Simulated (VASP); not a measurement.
**PtF2: single point with PBE**

PtF2:

```
Pt F
1.0
     4.71919    0.00000    0.00000
     0.00000    4.91832    0.00000
     0.00000    0.00000    3.79013
Pt F
2 4
Direct
  0.00000 0.00000 0.00000
  0.50000 0.50000 0.50000
  0.30041 0.30434 0.00000
  0.19959 0.80434 0.50000
  0.69959 0.69566 0.00000
  0.80041 0.19566 0.50000
```

The cell was generated, and may not be a known phase.

| Property | Result |
| --- | --- |
| Program | VASP 6.6.1 |
| Task | single point |
| Functional | PBE |
| Potentials or basis | VASP PAW PBE potentials, release 64 (Pt, F) |
| Cutoff | 600 eV |
| k mesh | 3 × 3 × 4 |
| Occupations | gaussian, width 0.15 eV |
| Spin | no spin polarisation |

```yaml
Pressure: -0.1 GPa
Largest_force: 0.095 eV/Å
Band_gap_on_the_k_mesh: zero (bands 24 and 25 overlap by 0.33 eV)
```

Forces in eV/Å, atoms in the order of the input:
```
Pt   0.000  0.000  0.000
Pt   0.000  0.000  0.000
F    0.066  0.068  0.000
F   -0.066  0.068  0.000
F   -0.066 -0.068  0.000
F    0.066 -0.068  0.000
```

Stress tensor (GPa, compression positive):
```
 0.25  0.00  0.00
 0.00 -0.21  0.00
 0.00  0.00 -0.32
```

Levels at points of the mesh, in eV from the Fermi level:
```
           k point  band 22  band 23  band 24  band 25  band 26  band 27
(0.00, 0.00, 0.00)    -0.99    -0.64     0.04     0.35     0.40     1.77
(0.00, 0.00, 0.50)    -1.22    -0.83    -0.83     0.35     0.35     4.02
```

It used 42 s of CPU time on 1 thread of Intel Xeon 8481C (shared host).

Caveat: the k points lie up to 0.44 Å⁻¹ apart; spin-orbit coupling is left out, which moves the levels of the heavy elements.
